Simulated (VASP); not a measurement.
# Hf3F in VASP: relaxation of the atoms with LDA

Aim: the relaxation of the atoms of Hf3F with LDA.

Everything below comes from runs of VASP 6.6.1. Logs are shortened: lines on timing, memory, paths and dates and some standing lists are left out, and cuts for length are marked.

### Step 1. The cell of the first run

The cell holds a slab with vacuum, 4 atoms: a = 2.982 Å, b = 2.982 Å, c = 20.168 Å, α = 90.00°, β = 90.00°, γ = 109.47°.

### Step 2. Relaxation of the atoms, LDA

The input, INCAR:

```
SYSTEM = Hf3F
  PREC = Accurate
  ENCUT = 520
  EDIFF = 1E-7
  ISMEAR = 0
  SIGMA = 0.1
  LREAL = .FALSE.
  LASPH = .TRUE.
  NELM = 120
  ALGO = Normal
  ISIF = 2
  LWAVE = .FALSE.
  LCHARG = .FALSE.
  LDIPOL = .TRUE.
  IDIPOL = 3
  DIPOL = 0.5 0.5 0.362
  GGA = CA
  IBRION = 2
  NSW = 36
  EDIFFG = -0.025
  GGA_COMPAT = .FALSE.
  NELMIN = 4
  NELMDL = -8
```

The input, KPOINTS:

```
Automatic mesh
0
G
  9 9 1
  0 0 0
```

The input, POSCAR:

```
Hf3F
1.0
    2.9821789384      0.0000000000      0.0000000000
   -0.9940596461      2.8116252667      0.0000000000
    0.0000000000      0.0000000000     20.1678836129
Hf F
3 1
Selective dynamics
Direct
    0.5000000000      0.5000000000      0.1983351390  F F F
    0.0000000000      0.0000000000      0.3140662529  F F F
    0.5000000000      0.5000000000      0.4297864753  F F F
    0.6666666667      1.0000000000      0.5072774225  F F T
```

Potentials or basis: VASP PAW LDA potentials, release 64 (Hf_pv, F).

Run with:

```bash
> cat potpaw_LDA.64/Hf_pv/POTCAR potpaw_LDA.64/F/POTCAR > POTCAR
> mpirun -np 1 vasp_std > vasp.out
```

OUTCAR:

```text
SYSTEM = Hf3F
   PREC = Accurate
   ENCUT = 520
   EDIFF = 1E-7
   ISMEAR = 0
   LREAL = .FALSE.
   LASPH = .TRUE.
   NELM = 120
   ISIF = 2
   GGA = CA
   IBRION = 2
   NSW = 36
   EDIFFG = -0.025
   NELMIN = 4
   NELMDL = -8

 ion  position               nearest neighbor table
   1  0.500  0.500  0.198-   2 2.90   2 2.90   2 3.37   2 3.37
   2  0.000  0.000  0.314-   3 2.90   3 2.90   1 2.90   1 2.90   3 3.37   3 3.37   1 3.37   1 3.37

   3  0.500  0.500  0.430-   4 2.10   4 2.33   2 2.90   2 2.90   2 3.37   2 3.37
   4  0.667  0.000  0.507-   3 2.10   3 2.33

  LATTYP: Found a base centered orthorhombic cell.
 ALAT       =     3.4435236257
 B/A-ratio  =     1.4142135624
 C/A-ratio  =     5.8567577299

  Lattice vectors:

 A1 = (   2.9821789384,   0.0000000000,   0.0000000000)
 A2 = (  -0.9940596461,   2.8116252667,   0.0000000000)
 A3 = (   0.0000000000,   0.0000000000,  20.1678836129)

Analysis of symmetry for initial positions (statically):
=====================================================================
 Subroutine PRICEL returns:
 Original cell was already a primitive cell.

 Routine SETGRP: Setting up the symmetry group for a
 base centered orthorhombic supercell.

 Subroutine GETGRP returns: Found  1 space group operations
 (whereof  1 operations were pure point group operations)
 out of a pool of  8 trial point group operations.

The static configuration has the point symmetry C_1 .

Analysis of symmetry for dynamics (positions and initial velocities):
=====================================================================
 Subroutine PRICEL returns:
 Original cell was already a primitive cell.

 Routine SETGRP: Setting up the symmetry group for a
 base centered orthorhombic supercell.

 Subroutine GETGRP returns: Found  1 space group operations
 (whereof  1 operations were pure point group operations)
 out of a pool of  8 trial point group operations.

The dynamic configuration has the point symmetry C_1 .

Analysis of constrained symmetry for selective dynamics:
=====================================================================
 Subroutine PRICEL returns:
[... 122 lines left out ...]
   TEBEG  =    0.0;   TEEND  =   0.0 temperature during run
   PSTRESS=    0.0 pullay stress
   NELECT =      37.0000    total number of electrons
   NUPDOWN=      -1.0000    fix difference up-down
   EMIN   =  10.00;   EMAX   =-10.00  energy-range for DOS
   EFERMI =   0.00;   METHOD = LEGACY
   ISMEAR =     0;   SIGMA  =   0.10  broadening in eV -4-tet -1-fermi 0-gaus
   EFERMI_NEDOS =   21; number of points for ismear=-14 and -15
   IALGO  =     38    algorithm
   IMIX   =      4    mixing-type and parameters
     AMIX     =   0.40;   BMIX     =  1.00
     AMIX_MAG =   1.60;   BMIX_MAG =  1.00
  volume/ion in A,a.u.               =      42.28       285.29
  Fermi-wavevector in a.u.,A,eV,Ry     =   0.986487  1.864191 13.240613  0.973158
  Thomas-Fermi vector in A             =   2.117872
   LORBIT       =      0    0 simple, 1 ext, 2 COOP (PROOUT), +10 PAW based schemes
   GGA     = CA    functional components
   LHFCALC =     F    Hartree Fock is set to
   AEXX    =    0.0000 exact exchange contribution
   IVDW    =     0    specifies the selected vdW correction
   LEPSILON=     F    determine dielectric tensor
   LRPA    =     F    only Hartree local field effects (RPA)
 conjugate gradient relaxation of ions
 non-spin polarized calculation
 Gauss-broadening in eV      SIGMA  =   0.10
  energy-cutoff  :      520.00
  volume of cell :      169.10
 maximum number of plane-waves:      4615
 NGX is ok and might be reduce to    24

 dipolmoment           0.000000      0.000000     -0.016026 electrons x Angstroem

--------------------------------------- Ionic step        1  -------------------------------------------

 number of electron      37.0000008 magnetization

 Free energy of the ion-electron system (eV)
  ---------------------------------------------------
  ext. energy  EPLUGINS =         0.00000000
  ---------------------------------------------------
  free energy    TOTEN  =       -36.99358190 eV

  energy without entropy =      -36.96222257  energy(sigma->0) =      -36.97790224

------------------------ aborting loop because EDIFF is reached ----------------------------------------

  FORCE on cell =-STRESS in cart. coord.  units (eV):
  Direction    XX          YY          ZZ          XY          YZ          ZX
  --------------------------------------------------------------------------------------
  -------------------------------------------------------------------------------------
  Total       -0.6186478     -0.9517757     -1.3152138     -0.0712175      0.6547408     -0.4237578
  in kB       -5.8614171     -9.0176573    -12.4610740     -0.6747550      6.2033819     -4.0149189
  external PRESSURE =      -9.1133828 kB  Pullay stress =       0.0000000 kB
[... 63 lines left out ...]
--------------------------------------- Ionic step        3  -------------------------------------------

 number of electron      37.0000014 magnetization

 dipolmoment           0.000000      0.000000      0.028506 electrons x Angstroem

 Free energy of the ion-electron system (eV)
  ---------------------------------------------------
  ext. energy  EPLUGINS =         0.00000000
  ---------------------------------------------------
  free energy    TOTEN  =       -37.07296209 eV

  energy without entropy =      -37.04222240  energy(sigma->0) =      -37.05759224

 E-fermi :  -0.7723     XC(G=0):  -5.6165

 val. band max:       -0.7727933380   @ k =   0.1111  -0.0000   0.0000
 cond. band min:      -0.7715136220   @ k =   0.3333   0.1111   0.0000
 fundamental gap:      0.0012797160
 Fermi energy:        -0.7723454621

 k-point     1 :       0.0000    0.0000    0.0000
  band No.  band energies     occupation
      1     -31.8103      2.00000
      2     -31.1558      2.00000
      3     -31.0572      2.00000
      4     -30.8326      2.00000
      5     -30.6182      2.00000
      6     -30.4314      2.00000
[... 589 lines left out ...]
     21       0.1406      0.00000
     22       0.8144      0.00000

 [... further k-points ...]

------------------------ aborting loop because EDIFF is reached ----------------------------------------

 vacuum level on the upper side and lower side of the slab       (xc-potential included)         0.148        -0.501

  FORCE on cell =-STRESS in cart. coord.  units (eV):
  Direction    XX          YY          ZZ          XY          YZ          ZX
  --------------------------------------------------------------------------------------
  -------------------------------------------------------------------------------------
  Total       -0.4731480      0.3758875      0.9179085     -0.2598527      1.3717321     -0.2828066
  in kB       -4.4828699      3.5613695      8.6967802     -2.4619900     12.9965599     -2.6794687
  external PRESSURE =       2.5917599 kB  Pullay stress =       0.0000000 kB
[... 19 lines left out ...]
  FREE ENERGIE OF THE ION-ELECTRON SYSTEM (eV)
  ---------------------------------------------------
  free  energy   TOTEN  =       -37.0729620866 eV

  energy  without entropy=      -37.0422224026  energy(sigma->0) =      -37.05759224

 reached required accuracy - stopping structural energy minimisation

 vacuum level on the upper side and lower side of the slab         4.254         3.586
```

OSZICAR:

```text
N       E                     dE             d eps       ncg     rms          rms(c)
DAV:   1     0.178458211459E+03    0.17846E+03   -0.20680E+04  2396   0.142E+03
DAV:   2    -0.254232515570E+02   -0.20388E+03   -0.20044E+03  2182   0.321E+02
DAV:   3    -0.400266334196E+02   -0.14603E+02   -0.14406E+02  2240   0.696E+01
[... 89 lines left out ...]
DAV:  18    -0.370729581815E+02   -0.30293E-05   -0.13658E-07  1334   0.193E-03    0.491E-03
DAV:  19    -0.370729608791E+02   -0.26976E-05   -0.36608E-07  1594   0.171E-03    0.328E-03
DAV:  20    -0.370729611065E+02   -0.22741E-06   -0.26932E-08  1250   0.912E-04    0.169E-03
DAV:  21    -0.370729618637E+02   -0.75719E-06   -0.46087E-08  1226   0.762E-04    0.676E-04
DAV:  22    -0.370729620093E+02   -0.14563E-06   -0.68572E-09  1112   0.357E-04    0.370E-04
DAV:  23    -0.370729620866E+02   -0.77235E-07   -0.41999E-09   968   0.231E-04
   3 F= -.37072962E+02 E0= -.37057592E+02  d E =-.793802E-01
```

It took 15 min on 1 thread of Intel Xeon 8259CL, shared host; peak memory 0.32 GiB.

Results:

| Quantity | Value |
| --- | --- |
| Free energy | -37.0730 eV |
| Energy gained by relaxing | 19.8 meV/atom |
| Ionic steps | 3 |
| Band gap on the k mesh | zero (an odd number of electrons rules out a gap without spin polarisation) |

Step by step:
```csv
step,energy change (eV),largest force on free atoms (eV/Å),pressure (GPa)
1,0.0000,1.3882,-0.91
2,-0.0666,0.5812,-0.24
3,-0.0794,0.0037,0.26
```

Final structure:
```xyz
4
Lattice="2.9822 0.0000 0.0000 -0.9941 2.8116 0.0000 0.0000 0.0000 20.1679" Properties=species:S:1:pos:R:3 pbc="T T T"
Hf    0.9941    1.4058    4.0000
Hf    0.0000    0.0000    6.3341
Hf    0.9941    1.4058    8.6679
F     1.9881    0.0000   10.1207
```

Levels at points of the mesh, in eV from the Fermi level:
```csv
k point,band 17,band 18,band 19,band 20,band 21,band 22
"(0.00, 0.00, 0.00)",-0.52,0.00,0.19,1.14,1.37,1.64
```

Caveat: spin-orbit coupling is left out, which moves the levels of the heavy elements.
